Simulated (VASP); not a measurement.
A run of VASP 6.6.1 is set up as follows.

Contents of INCAR:

```
PREC     = Accurate       # precision mode
ENCUT    = 400            # plane-wave cutoff, eV
EDIFF    = 1E-6           # SCF threshold, eV
ISMEAR   = 0              # smearing method
SIGMA    = 0.1            # smearing width, eV
LREAL    = F              # projectors in reciprocal space
LASPH    = T              # aspherical terms in the spheres
NELM     = 120            # most SCF steps
ALGO     = Normal         # electronic algorithm
ISIF     = 2              # what is computed and relaxed
LWAVE    = F              # write WAVECAR
LCHARG   = T              # write CHGCAR
LDIPOL   = T            
IDIPOL   = 3            
DIPOL    = 0.5 0.5 0.500
GGA      = PE             # functional
IVDW     = 12             # dispersion correction
LELF     = T              # ELF
LVHAR    = T            
LVACPOTAV= T            
NBANDS   = 20             # bands
GGA_COMPAT= F            
NELMDL   = -8
```

The input KPOINTS:

```
regular mesh
0
Gamma
  15 15 1
```

The input POSCAR:

```
NbTeS
1.0
    3.4400000000      0.0000000000      0.0000000000
   -1.7200000000      2.9791273890      0.0000000000
    0.0000000000      0.0000000000     32.0000000000
Nb S Te
1 1 1
Direct
    0.0000000000      0.0000000000      0.5058493246
    0.3333333333      0.6666666667      0.5509619437
    0.6666666667      0.3333333333      0.4433369437
```

Potentials or basis: VASP PAW PBE potentials, release 64 (Nb_sv, S, Te).

Run with:

```console
$ cat potpaw_PBE.64/Nb_sv/POTCAR potpaw_PBE.64/S/POTCAR potpaw_PBE.64/Te/POTCAR > POTCAR
$ mpirun -np 1 vasp_std > vasp.out
```

Estimate the largest force.

0.147 eV/Å.

Predict the dispersion energy per atom.

-0.355 eV.

Estimate the band gap on the k mesh.

zero (an odd number of electrons rules out a gap without spin polarisation).

Forces in eV/Å, atoms in the order of the input:
```
Nb   0.000  0.000 -0.112
S    0.000  0.000 -0.036
Te   0.000  0.000  0.147
```

Caveat: spin-orbit coupling is left out, which moves the levels of the heavy elements; an odd number of electrons without spin polarisation forces a metal; a magnetic or distorted state may lie lower.

Timing: the PBE+D3(BJ) single point behind this (3 atoms in its input) took 2.9 min of wall time on one MPI rank of Intel Xeon 8481C. The host was shared, so the time is rough.
